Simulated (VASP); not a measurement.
Runs of VASP 6.6.1 on LaN. The structure is that of space group Pm-3m (No. 221), or close to it. The cells are those of the table. 

```tsv
cell	gap on the mesh (eV)	pressure (GPa)
a = 3.123 Å, 2 atoms	none	0.0
a = 3.102 Å, 2 atoms	none	2.9
a = 3.080 Å, 2 atoms	none	(a)
a = 3.143 Å, 2 atoms	none	-2.7
```

Alike in all rows: level PBEsol; potentials or basis VASP PAW PBE potentials, release 64 (La, N); no spin polarisation; k mesh 10 × 10 × 10; cutoff (eV) 600; smearing gaussian 0.05 eV.

Problem. Fill in the values left out.

Solution. (a) 6.1.

Caveats: semilocal functionals underestimate gaps, and a narrow one can read as zero; the PAW data sets were made with another functional, which shifts forces and pressure a little; spin-orbit coupling is left out, which moves the levels of the heavy elements; the cell stands under pressure (at least some runs).

A k mesh can miss the band edges, and the runs leave out spin-orbit coupling on La.

A gap of «none» marks levels without a gap at the run's occupations.

Timing: 4 timed runs behind this (PBEsol single point; inputs of 2 atoms) took 24 to 52 s of wall time each, on one MPI rank of Intel Xeon (Emerald Rapids) or Intel Xeon 8481C. Launch command: `mpirun -np 1 vasp_std > vasp.out`. The hosts were shared with other jobs.
